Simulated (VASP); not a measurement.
# BaO (Fm-3m) in VASP: notebook, part 2 of 2

VASP 6.6.1.

### 5 Single point, PBEsol

This run uses another cell than the first one, of 21.00 Å³/atom.

INCAR reads:

```
ALGO = Normal
EDIFF = 1E-6
ENCUT = 600
GGA = PS
GGA_COMPAT = False
ISIF = 2
ISMEAR = 0
LASPH = True
LCHARG = False
LREAL = False
LWAVE = False
NBANDS = 15
NELM = 120
PREC = Accurate
SIGMA = 0.01
```

KPOINTS reads:

```
k-points
0
Gamma
  8 8 8
```

POSCAR reads:

```
BaO
1.0
    0.0000000000      2.7589120857      2.7589120857
    2.7589120857      0.0000000000      2.7589120857
    2.7589120857      2.7589120857      0.0000000000
Ba O
1 1
Direct
    0.0000000000      0.0000000000      0.0000000000
    0.5000000000      0.5000000000      0.5000000000
```

Potentials or basis: VASP PAW PBE potentials, release 64 (Ba_sv, O).

Launch:

```sh
$ cat potpaw_PBE.64/Ba_sv/POTCAR potpaw_PBE.64/O/POTCAR > POTCAR
$ mpirun -np 1 vasp_std > vasp.out
```

OUTCAR:

```text
EDIFF = 1E-6
   ENCUT = 600
   GGA = PS
   ISIF = 2
   ISMEAR = 0
   LASPH = True
   LREAL = False
   NELM = 120
   PREC = Accurate

 ion  position               nearest neighbor table
   1  0.000  0.000  0.000-   2 2.76   2 2.76   2 2.76   2 2.76   2 2.76   2 2.76
   2  0.500  0.500  0.500-   1 2.76   1 2.76   1 2.76   1 2.76   1 2.76   1 2.76

  LATTYP: Found a face centered cubic cell.
 ALAT       =     5.5178241714

  Lattice vectors:

 A1 = (   0.0000000000,   2.7589120857,   2.7589120857)
 A2 = (   2.7589120857,   0.0000000000,   2.7589120857)
 A3 = (   2.7589120857,   2.7589120857,   0.0000000000)

Analysis of symmetry for initial positions (statically):
=====================================================================
 Subroutine PRICEL returns:
 Original cell was already a primitive cell.

 Routine SETGRP: Setting up the symmetry group for a
 face centered cubic supercell.

 Subroutine GETGRP returns: Found 48 space group operations
 (whereof 48 operations were pure point group operations)
 out of a pool of 48 trial point group operations.

The static configuration has the point symmetry O_h .

Analysis of symmetry for dynamics (positions and initial velocities):
=====================================================================
 Subroutine PRICEL returns:
 Original cell was already a primitive cell.

 Routine SETGRP: Setting up the symmetry group for a
 face centered cubic supercell.

 Subroutine GETGRP returns: Found 48 space group operations
 (whereof 48 operations were pure point group operations)
 out of a pool of 48 trial point group operations.

The dynamic configuration has the point symmetry O_h .

 Subroutine INISYM returns: Found 48 space group operations
 (whereof 48 operations are pure point group operations),
 and found     1 'primitive' translations

----------------------------------------------------------------------------------------

                                     Primitive cell

  volume of cell :      41.9994

  direct lattice vectors                    reciprocal lattice vectors
     0.000000000  2.758912086  2.758912086    -0.181230856  0.181230856  0.181230856
[... 119 lines left out ...]
  energy-cutoff  :      600.00
  volume of cell :       42.00
 maximum number of plane-waves:      1424
   NGX = 15   NGY = 15   NGZ = 15

 number of electron      15.9999998 magnetization

 Free energy of the ion-electron system (eV)
  ---------------------------------------------------
  ext. energy  EPLUGINS =         0.00000000
  ---------------------------------------------------
  free energy    TOTEN  =       -12.40025741 eV

  energy without entropy =      -12.40025741  energy(sigma->0) =      -12.40025741

 E-fermi :   1.9524     XC(G=0):  -9.9080

 val. band max:        1.7863745104   @ k =   0.5000   0.5000   0.0000
 cond. band min:       3.6142163630   @ k =   0.5000   0.5000   0.0000
 fundamental gap:      1.8278418525
 Fermi energy:         1.9524353591

 k-point     1 :       0.0000    0.0000    0.0000
  band No.  band energies     occupation
      1     -24.0566      2.00000
      2     -13.1776      2.00000
      3      -8.5230      2.00000
      4      -8.5230      2.00000
      5      -8.5230      2.00000
      6       1.4024      2.00000
      7       1.4024      2.00000
      8       1.4024      2.00000
      9       5.2000      0.00000
     10       6.4122      0.00000
     11       6.4122      0.00000
     12       6.4122      0.00000
     13       8.7291      0.00000
     14       8.7291      0.00000
[... 401 lines left out ...]
      2     -13.7772      2.00000
      3      -9.1858      2.00000
      4      -9.1833      2.00000
      5      -8.6367      2.00000
      6       0.1657      2.00000
      7       0.8080      2.00000
      8       0.8761      2.00000
      9       6.5674      0.00000
     10       7.1774      0.00000
     11       9.6646      0.00000
     12       9.6816      0.00000
     13      11.9483      0.00000
     14      13.5526      0.00000
     15      13.8840      0.00000

 [... further k-points ...]

------------------------ aborting loop because EDIFF is reached ----------------------------------------

  FORCE on cell =-STRESS in cart. coord.  units (eV):
  Direction    XX          YY          ZZ          XY          YZ          ZX
  --------------------------------------------------------------------------------------
  -------------------------------------------------------------------------------------
  Total        0.1511281      0.1511281      0.1511281     -0.0000000     -0.0000000      0.0000000
  in kB        5.7651700      5.7651700      5.7651700     -0.0000000     -0.0000000      0.0000000
  external PRESSURE =       5.7651700 kB  Pullay stress =       0.0000000 kB

 VOLUME and BASIS-vectors are now :
 -----------------------------------------------------------------------------
  energy-cutoff  :      600.00
  volume of cell :       42.00
      direct lattice vectors                 reciprocal lattice vectors
     0.000000000  2.758912086  2.758912086    -0.181230856  0.181230856  0.181230856
     2.758912086  0.000000000  2.758912086     0.181230856 -0.181230856  0.181230856
     2.758912086  2.758912086  0.000000000     0.181230856  0.181230856 -0.181230856

 POSITION                                       TOTAL-FORCE (eV/Angst)
 -----------------------------------------------------------------------------------
      0.00000      0.00000      0.00000        -0.000000     -0.000000      0.000000
      2.75891      2.75891      2.75891         0.000000      0.000000     -0.000000
 -----------------------------------------------------------------------------------
    total drift:                                0.000000     -0.000000      0.000000

  FREE ENERGIE OF THE ION-ELECTRON SYSTEM (eV)
  ---------------------------------------------------
  free  energy   TOTEN  =       -12.4002574115 eV

  energy  without entropy=      -12.4002574115  energy(sigma->0) =      -12.40025741
```

OSZICAR:

```text
N       E                     dE             d eps       ncg     rms          rms(c)
DAV:   1     0.834244259165E+02    0.83424E+02   -0.85891E+03   878   0.110E+03
DAV:   2    -0.107441686953E+02   -0.94169E+02   -0.82566E+02  1188   0.208E+02
DAV:   3    -0.147063016458E+02   -0.39621E+01   -0.39313E+01  1082   0.437E+01
DAV:   4    -0.147641938032E+02   -0.57892E-01   -0.57871E-01  1039   0.536E+00
DAV:   5    -0.147653255835E+02   -0.11318E-02   -0.11318E-02  1060   0.658E-01    0.909E+00
DAV:   6    -0.126770444480E+02    0.20883E+01   -0.76058E+00   905   0.207E+01    0.631E+00
DAV:   7    -0.124417609410E+02    0.23528E+00   -0.61348E-01  1011   0.606E+00    0.228E+00
DAV:   8    -0.124001701995E+02    0.41591E-01   -0.96603E-02  1087   0.301E+00    0.519E-01
DAV:   9    -0.123997004335E+02    0.46977E-03   -0.79338E-03  1031   0.834E-01    0.171E-01
DAV:  10    -0.124002795250E+02   -0.57909E-03   -0.16021E-03   961   0.307E-01    0.484E-02
DAV:  11    -0.124002572052E+02    0.22320E-04   -0.13227E-04  1017   0.101E-01    0.245E-02
DAV:  12    -0.124002574115E+02   -0.20625E-06   -0.96320E-06   975   0.269E-02
   1 F= -.12400257E+02 E0= -.12400257E+02  d E =-.571923-124
```

stdout:

```text
POSCAR found type information on POSCAR BaO
 POSCAR found :  2 types and       2 ions
 scaLAPACK will be used
 -----------------------------------------------------------------------------
|                                                                             |
|                                                                             |
|     You enforced a specific xc type in the INCAR file but a different       |
|     I HOPE YOU KNOW WHAT YOU ARE DOING!                                     |
|                                                                             |
 -----------------------------------------------------------------------------

 LDA part: xc-table for (Slater+PW92), standard interpolation
 POSCAR, INCAR and KPOINTS ok, starting setup
 FFT: planning ... GRIDC
 FFT: planning ... GRID_SOFT
 FFT: planning ... GRID
 WAVECAR not read
 entering main loop
```

It used 15 s of CPU time on 1 thread of Intel Xeon 6975P-C (shared host).

What came out:

* Free energy: -12.4003 eV
* Pressure: 0.6 GPa
* Band gap on the k mesh: 1.83 eV

Caveat: the PAW data sets were made with another functional, which shifts forces and pressure a little; spin-orbit coupling is left out, which moves the levels of the heavy elements. A k mesh can miss the band edges.

### 6 Overview

```csv
cell,gap on the mesh (eV),pressure (GPa)
"a = 3.882 Å, angles 60.0°, 2 atoms",1.77,1.8
"a = 3.863 Å, angles 60.0°, 2 atoms",1.71,3.1
"a = 3.902 Å, angles 60.0°, 2 atoms",1.83,0.6
```

Alike in all rows: task single point; level PBEsol; potentials or basis VASP PAW PBE potentials, release 64 (Ba_sv, O); no spin polarisation; k mesh 8 × 8 × 8; cutoff (eV) 600; smearing gaussian 0.01 eV.

Caveats: the PAW data sets were made with another functional, which shifts forces and pressure a little; spin-orbit coupling is left out, which moves the levels of the heavy elements; the cell stands under pressure (at least some runs).

Absolute energies hang on the potentials; compare differences alone.
